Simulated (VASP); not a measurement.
**Tb4WO: single point with PBE**

Tb4WO:

```xyz
6
Lattice="4.4097 0.0000 0.0000 -2.2048 3.8189 0.0000 0.0000 0.0000 9.1706" Properties=species:S:1:pos:R:3 pbc="T T T"
Tb    0.0000    2.5459    2.9878
Tb    0.0000    2.5459    6.1828
Tb    2.2048    1.2730    0.0000
Tb    0.0000    2.5459    0.0000
W     2.2048    1.2730    4.5853
O     0.0000    0.0000    4.5853
```

The cell was built from a structure type or drawn by symmetry, and may not be a known phase.

```json
{
  "Program": "VASP 6.6.1",
  "Task": "single point",
  "Functional": "PBE",
  "Potentials or basis": "VASP PAW PBE potentials, release 64 (Tb_3, W_sv, O), 4f in core",
  "Cutoff": "600 eV",
  "k mesh": "4 × 4 × 3",
  "Occupations": "gaussian, width 0.2 eV",
  "Spin": "no spin polarisation"
}
```

```
Pressure               : 0.6 GPa
Largest force          : 0.012 eV/Å
Band gap on the k mesh : zero (bands 28 and 29 overlap by 0.33 eV)
```

Forces on the atoms (eV/Å):
```
Tb   0.000  0.000  0.012
Tb   0.000  0.000 -0.012
Tb   0.000  0.000  0.000
Tb   0.000  0.000  0.000
W    0.000  0.000  0.000
O    0.000  0.000  0.000
```

Levels at points of the mesh, in eV from the Fermi level:
```csv
k point,band 25,band 26,band 27,band 28,band 29,band 30,band 31,band 32
"(0.00, 0.00, 0.00)",-0.90,-0.47,-0.05,-0.05,0.20,0.20,0.22,1.92
"(0.50, 0.00, 0.00)",-0.87,-0.34,-0.31,-0.23,0.07,0.11,0.47,0.95
```

Run time: 75 s on 1 thread of Intel(R) Xeon(R) Platinum 8488C (Sapphire Rapids) (shared host), peak memory 0.33 GiB.

Caveat: the k points lie up to 0.41 Å⁻¹ apart; spin-orbit coupling is left out, which moves the levels of the heavy elements; the 4f electrons are frozen in the core, so they carry no moment and show no levels; the run has no spin polarisation. Spin polarisation is off, so any magnetic state and its effect on volume and gap are missing.
